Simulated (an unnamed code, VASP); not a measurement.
## CoSi in VASP and in the unnamed code

```
Co Si
1.0
     4.43046    0.00000    0.00000
     0.00000    4.43046    0.00000
     0.00000    0.00000    4.43046
Co Si
4 4
Direct
  0.14503 0.14503 0.14503
  0.35497 0.85497 0.64503
  0.64503 0.35497 0.85497
  0.85497 0.64503 0.35497
  0.84319 0.84319 0.84319
  0.65681 0.15681 0.34319
  0.34319 0.65681 0.15681
  0.15681 0.34319 0.65681
```

Alike in both runs: functional PBE; k mesh 10 × 10 × 10; occupations gaussian, width 0.02 eV; no spin polarisation.

The unnamed code relaxed the structure, and its values are those at the end. VASP's run is a single point on that final structure, the one shown.

```csv
,VASP,unnamed code
version,VASP 6.6.1,unnamed code
potentials or method,"VASP PAW PBE potentials, release 64 (Co, Si)","scalar-relativistic, plane waves, PAW"
plane-wave cutoff (eV),520,420
valence electrons in the cell,52,84
```

```csv
,VASP,unnamed code,unnamed code less VASP
gap on the k mesh at the Fermi level (eV),none,none,-
pressure (GPa),-0.1,0.0,+0.09
```

A gap of «none» marks a metal or a gap that the smearing closes. VASP's potentials hold 52 valence electrons a cell and the unnamed code's 84, so a difference there can come from the potentials and not from the codes.

How long it took:

- unnamed code: 68 s of wall time on 8 threads of an Arm Neoverse N1, started by `dft run input.yaml --threads 8 --pin off --max-ram 16384MiB --backend cpu --events-out ev --progress --plain --runs-dir out`.

Each time is that of a single run on a host shared with other jobs, which can slow it. The unnamed code's time covers its whole relaxation, of 8 steps. The unnamed code was a development build. These times show the scale of the cost.
